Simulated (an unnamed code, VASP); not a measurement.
**One calculation of PCS4, two programs**

```
P C S
1.0
     0.00000    4.04505    4.04505
     4.04505    0.00000    4.04505
     4.04505    4.04505    0.00000
P C S
1 1 4
Direct
  0.75000 0.75000 0.75000
  0.00000 0.00000 0.00000
  0.12537 0.62390 0.12537
  0.12537 0.12537 0.12537
  0.62390 0.12537 0.12537
  0.12537 0.12537 0.62390
```

Alike in both runs: functional PBE; dispersion D3(BJ); k mesh 8 × 8 × 8; occupations gaussian, width 0.1 eV; no spin polarisation.

The unnamed code relaxed the structure, and its values are those at the end. VASP's run is a single point on that final structure, the one shown.

```csv
,VASP,unnamed code
version,VASP 6.6.1,unnamed code
potentials or method,"VASP PAW PBE potentials, release 64 (P, C_h, S)","scalar-relativistic, plane waves, PAW"
plane-wave cutoff (eV),1300,420
valence electrons in the cell,33,33
```

|  | VASP | unnamed code | unnamed code less VASP |
| --- | --- | --- | --- |
| gap on the k mesh at the Fermi level (eV) | none | none | - |
| pressure (GPa) | -0.2 | 0.0 | +0.28 |
| rms of the force components (eV/Å) | 0.052 | 0.004 | -0.0479 |

A gap of «none» marks a metal or a gap that the smearing closes.

How long it took:

- unnamed code: 33 s of wall time on 1 thread of an Intel Xeon at 2.7 GHz, started by `dft run input.yaml --threads 1 --pin off --max-ram 2560MiB --backend cpu --events-out ev --progress --plain --runs-dir out`.

Each time is that of a single run on a host shared with other jobs, which can slow it. The unnamed code's time covers its whole relaxation, of 4 steps. The unnamed code was a development build.
